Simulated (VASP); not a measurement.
A run of VASP 6.6.1:

The input INCAR:

```
ALGO = Normal
EDIFF = 1E-6
ENCUT = 600
GGA_COMPAT = False
ISIF = 2
ISMEAR = 0
LASPH = True
LCHARG = False
LREAL = False
LWAVE = False
NBANDS = 44
NELM = 120
PREC = Accurate
SIGMA = 0.02
```

Contents of KPOINTS:

```
k-points
0
Gamma
  4 6 6
```

POSCAR

```
SiO2
1.0
    8.4180454093      0.0000000000      0.0000000000
    0.0000000000      4.4689127752      2.5283698252
    0.0000000000     -4.4009213277      2.4081944280
Si O
4 8
Direct
    0.9371154499      0.6694437085      0.3399935296
    0.4371380714      0.3397047659      0.6687566166
    0.5628845501      0.6694437085      0.3399935296
    0.0628619286      0.3397047659      0.6687566166
   -0.0047285356      0.5949468130      0.5993277343
    0.5354584671      0.0268642364      0.4642449432
    0.2500000000      0.2768664983      0.5829372619
    0.4599529290      0.4621599468      0.0310100478
    0.7500000000      0.5908995507      0.2644019852
    0.0400470710      0.4621599468      0.0310100478
    0.5047285356      0.5949468130      0.5993277343
    0.9645415329      0.0268642364      0.4642449432
```

Potentials or basis: VASP PAW LDA potentials, release 64 (Si, O).

Launch:

```console
$ cat potpaw_LDA.64/Si/POTCAR potpaw_LDA.64/O/POTCAR > POTCAR
$ mpirun -np 1 vasp_std > vasp.out
```

Hardware: 1 thread of Intel Xeon 6975P-C (shared host).

Question: How long does it take, and how much memory?

Answer: It took 12 min on 1 thread of Intel Xeon 6975P-C, with other jobs on the host, peak memory 0.54 GiB. Counts: scf iterations 15, k points 60.
